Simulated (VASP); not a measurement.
# Si16F (a cell with a defect) in VASP: a series of runs, part 2 of 2

VASP 6.6.1. The steps go on from the part before.

### 4 Single point, PBEsol

INCAR

```
SYSTEM = Si16F
ALGO = Normal ; EDIFF = 1E-6
ENCUT = 520 ; GGA = PS
GGA_COMPAT = .FALSE. ; ISIF = 2
ISMEAR = 0 ; LASPH = .TRUE.
LCHARG = .FALSE. ; LREAL = .FALSE.
LWAVE = .FALSE. ; NBANDS = 50
NELECT = 72.0 ; NELM = 120
PREC = Accurate ; SIGMA = 0.05
```

KPOINTS

```
k-points
0
G
  1 1 1
  0 0 0
```

POSCAR

```
Si16F
1.0
    0.0000000000      5.4300000000      5.4300000000
    5.4300000000      0.0000000000      5.4300000000
    5.4300000000      5.4300000000      0.0000000000
Si F
16 1
Direct
    0.0540241252      0.0910965009     -0.1037924494
    0.0100110497      0.2181852670      0.1484031308
    0.0776248619     -0.0302265193      0.4744486188
    0.1890210866      0.1637999079      0.5362809392
   -0.0553413444      0.5654862799      0.0821919890
    0.1483528545      0.7099917127      0.0693296501
   -0.0322687845      0.5184002762      0.4410529466
   -0.0097804788      0.4930878453      0.7718979742
    0.6154084715     -0.1786639042      0.0425937385
    0.7314470534      0.2041936464      0.1415877532
    0.5700569061     -0.0188189687      0.4661079190
    0.7794084715     -0.1504935543      0.6758178637
    0.5095295580      0.5308711786     -0.0176323204
    0.3654053407      0.6546769797      0.2665613260
    0.2801374770      0.6174971455      0.6210886740
    0.5957929098      0.6192474217      0.6064433702
    0.4870538674      1.0536391344      0.0854336096
```

Potentials or basis: VASP PAW PBE potentials, release 64 (Si, F).

On the command line:

```bash
cat potpaw_PBE.64/Si/POTCAR potpaw_PBE.64/F/POTCAR > POTCAR
mpirun -np 1 vasp_gam > vasp.out
```

OUTCAR:

```text
SYSTEM = Si16F
   EDIFF = 1E-6
   ENCUT = 520
   GGA = PS
   ISIF = 2
   ISMEAR = 0
   LASPH = .TRUE.
   LREAL = .FALSE.
   NELECT = 72.0
   NELM = 120
   PREC = Accurate

 ion  position               nearest neighbor table
   1  0.054  0.091  0.896-   4 2.28  10 2.29   2 2.39   6 2.41   8 2.59
   2  0.010  0.218  0.148-  10 2.22   5 2.28   3 2.39   1 2.39   8 2.62
   3  0.078  0.970  0.474-  15 2.35   4 2.36  12 2.37   2 2.39  14 2.88
   4  0.189  0.164  0.536-   1 2.28   7 2.34   3 2.36  11 2.43
   5  0.945  0.565  0.082-   6 2.27   2 2.28   9 2.36   8 2.53   7 2.68  15 3.13
   6  0.148  0.710  0.069-   5 2.27  13 2.30   1 2.41   7 2.47  14 2.53
   7  0.968  0.518  0.441-   4 2.34  16 2.35   6 2.47   8 2.54   5 2.68
   8  0.990  0.493  0.772-  12 2.32  15 2.38   5 2.53   7 2.54   1 2.59   2 2.62  10 3.07  13 3.12

   9  0.615  0.821  0.043-  17 1.66  14 2.29   5 2.36  12 2.38  13 3.01
  10  0.731  0.204  0.142-   2 2.22   1 2.29  13 2.33  11 2.33   8 3.07
  11  0.570  0.981  0.466-  10 2.33  12 2.35  16 2.37   4 2.43
  12  0.779  0.850  0.676-   8 2.32  11 2.35   3 2.37   9 2.38  16 3.10
  13  0.510  0.531  0.982-   6 2.30  10 2.33  14 2.34  16 2.41   9 3.01   8 3.12
  14  0.365  0.655  0.267-   9 2.29  13 2.34  15 2.36   6 2.53   3 2.88
  15  0.280  0.617  0.621-   3 2.35  14 2.36  16 2.38   8 2.38   5 3.13
  16  0.596  0.619  0.606-   7 2.35  11 2.37  15 2.38  13 2.41  12 3.10
  17  0.487  0.054  0.085-   9 1.66

  LATTYP: Found a face centered cubic cell.
 ALAT       =    10.8600000000

  Lattice vectors:

 A1 = (   0.0000000000,   5.4300000000,   5.4300000000)
 A2 = (   5.4300000000,   0.0000000000,   5.4300000000)
 A3 = (   5.4300000000,   5.4300000000,   0.0000000000)

Analysis of symmetry for initial positions (statically):
=====================================================================
 Subroutine PRICEL returns:
 Original cell was already a primitive cell.

 Routine SETGRP: Setting up the symmetry group for a
 face centered cubic supercell.

 Subroutine GETGRP returns: Found  1 space group operations
 (whereof  1 operations were pure point group operations)
 out of a pool of 48 trial point group operations.

[... 148 lines left out ...]
   IVDW    =     0    specifies the selected vdW correction
   LEPSILON=     F    determine dielectric tensor
   LRPA    =     F    only Hartree local field effects (RPA)
 non-spin polarized calculation
 Gauss-broadening in eV      SIGMA  =   0.05
  energy-cutoff  :      520.00
  volume of cell :      320.21
 maximum number of plane-waves:      4305
 NGX is ok and might be reduce to    60

 number of electron      72.0000002 magnetization

 Free energy of the ion-electron system (eV)
  ---------------------------------------------------
  ext. energy  EPLUGINS =         0.00000000
  ---------------------------------------------------
  free energy    TOTEN  =       -78.82868340 eV

  energy without entropy =      -78.82868340  energy(sigma->0) =      -78.82868340

 E-fermi :   5.8785     XC(G=0):  -9.6797

 val. band max:        5.5697474380   @ k =   0.0000   0.0000   0.0000
 cond. band min:       6.1744640486   @ k =   0.0000   0.0000   0.0000
 fundamental gap:      0.6047166105
 Fermi energy:         5.8784926418

 k-point     1 :       0.0000    0.0000    0.0000
  band No.  band energies     occupation
      1     -19.2551      2.00000
      2      -6.6734      2.00000
      3      -4.5937      2.00000
      4      -4.1054      2.00000
      5      -4.0375      2.00000
      6      -3.6072      2.00000
[... 40 lines left out ...]
     47       8.7335      0.00000
     48       8.8013      0.00000
 [bands above 48 left out]

------------------------ aborting loop because EDIFF is reached ----------------------------------------

  FORCE on cell =-STRESS in cart. coord.  units (eV):
  Direction    XX          YY          ZZ          XY          YZ          ZX
  --------------------------------------------------------------------------------------
  -------------------------------------------------------------------------------------
  Total       22.4445335     19.5884157     20.8085506      1.4110034      2.3398721      0.8923050
  in kB      112.3030835     98.0122615    104.1173073      7.0600722     11.7077438      4.4647221
  external PRESSURE =     104.8108841 kB  Pullay stress =       0.0000000 kB

 VOLUME and BASIS-vectors are now :
 -----------------------------------------------------------------------------
  energy-cutoff  :      520.00
  volume of cell :      320.21
      direct lattice vectors                 reciprocal lattice vectors
     0.000000000  5.430000000  5.430000000    -0.092081031  0.092081031  0.092081031
     5.430000000  0.000000000  5.430000000     0.092081031 -0.092081031  0.092081031
     5.430000000  5.430000000  0.000000000     0.092081031  0.092081031 -0.092081031

 POSITION                                       TOTAL-FORCE (eV/Angst)
 -----------------------------------------------------------------------------------
      5.36106      5.15976      0.78800        -0.065233      0.124746     -0.032838
      1.99058      0.86019      1.23911         0.020389      0.688365      0.486088
      7.84213      2.99776      5.68737         0.015951      0.177633     -0.031141
      3.80144      3.93839      1.91582         0.166156     -0.184460     -0.070546
      3.51689      5.57580      8.20009         0.212428      0.262816      0.073515
      4.23172      1.18202      4.66081         0.257593      0.258832      0.355324
[... 9 lines left out ...]
      6.65550      6.52814      6.59767         0.088875      0.138810     -0.210967
      0.75516      3.10861      2.93596         0.304660      0.142151      0.794493
 -----------------------------------------------------------------------------------
    total drift:                               -0.000337      0.000108      0.000041

  FREE ENERGIE OF THE ION-ELECTRON SYSTEM (eV)
  ---------------------------------------------------
  free  energy   TOTEN  =       -78.8286834030 eV

  energy  without entropy=      -78.8286834030  energy(sigma->0) =      -78.82868340
```

Wall time 46 s (1 thread of Intel Xeon 8481C, shared host); peak memory 0.45 GiB.

Results:

```
Free energy   : -78.8287 eV
Largest force : 1.542 eV/Å
```

Forces in eV/Å, atoms in the order of the input:
```
Si  -0.065  0.125 -0.033
Si   0.020  0.688  0.486
Si   0.016  0.178 -0.031
Si   0.166 -0.184 -0.071
Si   0.212  0.263  0.074
Si   0.258  0.259  0.355
Si   0.195  0.489 -0.055
Si  -0.763 -0.805  0.270
Si  -0.233 -0.110 -0.385
Si   0.044 -1.277 -0.863
Si  -0.032  0.178  0.030
Si   0.251 -0.102 -0.049
Si  -0.208  0.157  0.023
Si  -0.048 -0.003 -0.273
Si  -0.207 -0.136 -0.062
Si   0.089  0.139 -0.211
F    0.305  0.142  0.794
```

Levels at points of the mesh, in eV from the Fermi level:
```tsv
k point	band 34	band 35	band 36	band 37	band 38	band 39
(0.00, 0.00, 0.00)	-0.78	-0.56	-0.31	0.30	0.58	1.05
```

Caveat: the k points lie up to 1.00 Å⁻¹ apart, too coarse for converged energies, forces and pressures; the cell carries a net charge on a neutralising background, which shifts energy and pressure; the cell is charged against a uniform background, so pressure and absolute levels hang on convention; the PAW data sets were made with another functional, which shifts forces and pressure a little.
